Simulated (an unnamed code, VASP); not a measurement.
## Two plane-wave programs on ZnS

```
CELL_PARAMETERS angstrom
-3.80672 0.00000 0.00000
-1.90336 -3.29672 0.00000
-0.47565 -0.27462 12.49147
ATOMIC_POSITIONS crystal
Zn 0.25783 0.25783 0.90644
Zn 0.29948 0.29948 0.40644
Zn 0.65363 0.65363 0.15644
Zn 0.61198 0.61198 0.65644
S 0.32554 0.32554 0.09356
S 0.28389 0.28389 0.59356
S 0.63805 0.63805 0.34356
S 0.59640 0.59640 0.84356
```

Alike in both runs: task single point; functional r2SCAN; k mesh 7 × 7 × 2; occupations gaussian, width 0.05 eV; no spin polarisation.

|  | VASP | unnamed code |
| --- | --- | --- |
| version | VASP 6.6.1 | unnamed code |
| potentials or method | VASP PAW PBE potentials, release 64 (Zn, S) | scalar-relativistic, plane waves, PAW |
| plane-wave cutoff (eV) | 520 | 500 |
| valence electrons in the cell | 72 | 72 |

|  | VASP | unnamed code | unnamed code less VASP |
| --- | --- | --- | --- |
| gap on the k mesh at the Fermi level (eV) | 2.66 | 2.65 | -0.009 |
| least direct gap on the mesh (eV) | 2.66 | 2.65 | -0.009 |
| pressure (GPa) | -0.2 | -0.2 | -0.02 |
| traceless stress, the component that is largest in VASP (GPa) | 1.17 | 1.17 | -0.007 |
| rms of the force components (eV/Å) | 0.122 | 0.120 | -0.0027 |

VASP's potentials were made for PBE, not for r2SCAN. Atom by atom the forces differ by 0.009 eV/Å (rms over components).

How long it took:

|  | VASP | unnamed code |
| --- | --- | --- |
| wall time | not given | 23 s |
| run on | 1 core | 2 threads |
| processor | Intel Xeon 6975P-C (Granite Rapids) | Arm Neoverse V2 |
| launch command | `mpirun -np 1 vasp_std > vasp.out` | `dft run input.yaml --threads 2 --pin off --max-ram 5120MiB --backend cpu --events-out ev --progress --plain --runs-dir out` |

Each time is that of a single run on a host shared with other jobs, which can slow it. A time includes anything else that the run computed. The unnamed code was a development build.
